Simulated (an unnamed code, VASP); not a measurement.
Sn: VASP beside the unnamed code

```
Sn
1.0
    -2.97733    2.97901    1.60309
     2.97901   -2.97733    1.60309
     2.97707    2.97707   -1.60002
Sn
2
Cartesian
  2.9789 -2.9772 1.6031
  0.0004 2.9783 0.8031
```

Alike in both runs: task single point; functional PBE; k mesh 11 × 11 × 8; no spin polarisation.

```csv
,VASP,unnamed code
version,VASP 6.6.1,unnamed code
potentials or method,"VASP PAW PBE potentials, release 64 (Sn_d)","plane waves (420 eV) with PAW, scalar-relativistic"
plane-wave cutoff (eV),520,420
occupations,"methfessel-paxton of order 1, width 0.3 eV","cold, width 0.3 eV"
valence electrons in the cell,28,28
```

```tsv
	VASP	unnamed code	unnamed code less VASP
pressure (GPa)	-0.1	-0.1	+0.02
```

Run times:

- unnamed code: 30 s of wall time on 1 thread of an Intel Xeon Platinum 8259CL (Skylake/Cascade Lake), started by `dft run input.yaml --threads 1 --pin off --max-ram 3584MiB --backend cpu --events-out ev --progress --plain --runs-dir out`.

Each time is that of a single run on a shared host, so it is rough. A run may also have computed things that aren't shown. The unnamed code was a development build. These times show the scale of the cost.
